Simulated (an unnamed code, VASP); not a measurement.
## One calculation of AlNi2, two programs

Contents of INCAR:

```
ALGO     = Fast           # electronic algorithm
EDIFF    = 1E-7           # SCF threshold, eV
ENCUT    = 520            # plane-wave cutoff, eV
GGA      = PS             # functional
ISIF     = 2              # what is computed and relaxed
ISMEAR   = 0              # smearing method
LASPH    = True           # aspherical terms in the spheres
LCHARG   = False          # write CHGCAR
LREAL    = False          # projectors in reciprocal space
LWAVE    = False          # write WAVECAR
NBANDS   = 32             # bands
NELM     = 80             # most SCF steps
PREC     = Accurate       # precision mode
SIGMA    = 0.1            # smearing width, eV
```

File KPOINTS:

```
k-points
0
Gamma
  4 4 4
```

Contents of POSCAR:

```
AlNi2
1.0
    3.8833997290      0.0035951518      0.0418942255
   -1.9385863717      3.3884637583     -0.0471705976
    0.0517010489     -0.0373684394      4.8005580549
Al Ni
2 4
Direct
    0.2941537104      0.6632884256      0.2007235568
    0.6449110229      0.3381219655      0.7998074840
    0.3446027989      0.6667203775      0.6613333698
    0.6806524236      0.3508336496      0.3190820269
    0.0036351624      0.0115259456      0.5067817283
   -0.0113019179     -0.0137502413      0.0178130097
```

Input for the unnamed code:

```yaml
crystal:
  lattice:
    - [3.883399729, 0.0035951518, 0.0418942255]
    - [-1.9385863717, 3.3884637583, -0.0471705976]
    - [0.0517010489, -0.0373684394, 4.8005580549]
  atoms:
    - { symbol: Al, position: [0.2941537104, 0.6632884256, 0.2007235568] }
    - { symbol: Al, position: [0.6449110229, 0.3381219655, 0.799807484] }
    - { symbol: Ni, position: [0.3446027989, 0.6667203775, 0.6613333698] }
    - { symbol: Ni, position: [0.6806524236, 0.3508336496, 0.3190820269] }
    - { symbol: Ni, position: [0.0036351624, 0.0115259456, 0.5067817283] }
    - { symbol: Ni, position: [-0.0113019179, -0.0137502413, 0.0178130097] }
basis:
  ecutwfc: 420
kpoints:
  mp_grid: { grid: [4, 4, 4] }
hamiltonian:
  xc: pbesol
scf:
  occupations: { method: gaussian, width: 0.1 }
output:
  forces: true
  stress: true
  eigenvalues: true
```

Change from the starting cell: kmesh displaced: [4, 4, 4] Gamma-centred.

Alike in both runs: task single point; functional PBEsol; k mesh 4 × 4 × 4; occupations gaussian, width 0.1 eV; no spin polarisation.

|  | VASP | unnamed code |
| --- | --- | --- |
| version | VASP 6.6.1 | unnamed code |
| potentials or method | VASP PAW PBE potentials, release 64 (Al, Ni), cutoff 520 eV | scalar-relativistic, plane waves, PAW |
| valence electrons in the cell | 46 | 78 |

|  | VASP | unnamed code | unnamed code less VASP |
| --- | --- | --- | --- |
| gap on the k mesh at the Fermi level (eV) | none | none | - |
| pressure (GPa) | 16.7 | 16.6 | -0.05 |
| traceless stress, the component that is largest in VASP (GPa) | 2.51 | 2.52 | +0.013 |
| rms of the force components (eV/Å) | 0.961 | 0.958 | -0.0030 |

VASP's potentials were made for PBE, not for PBEsol. Atom by atom the forces differ by 0.005 eV/Å (rms over components). A gap of «none» marks a metal or a gap that the smearing closes. VASP's potentials hold 46 valence electrons a cell and the unnamed code's 78, so a difference there can come from the potentials and not from the codes.

The k mesh is coarse, so the values compare programs but aren't converged.

Run times:

- unnamed code: 16 s of wall time on 1 thread of an Arm Neoverse N1, started by `dft run input.yaml --threads 1 --pin off --max-ram 2560MiB --backend cpu --events-out ev --progress --plain --runs-dir out`.

Each run was timed once on a shared host, so it is rough. A time includes anything else that the run computed. The unnamed code was a development build. These times show the scale of the cost.
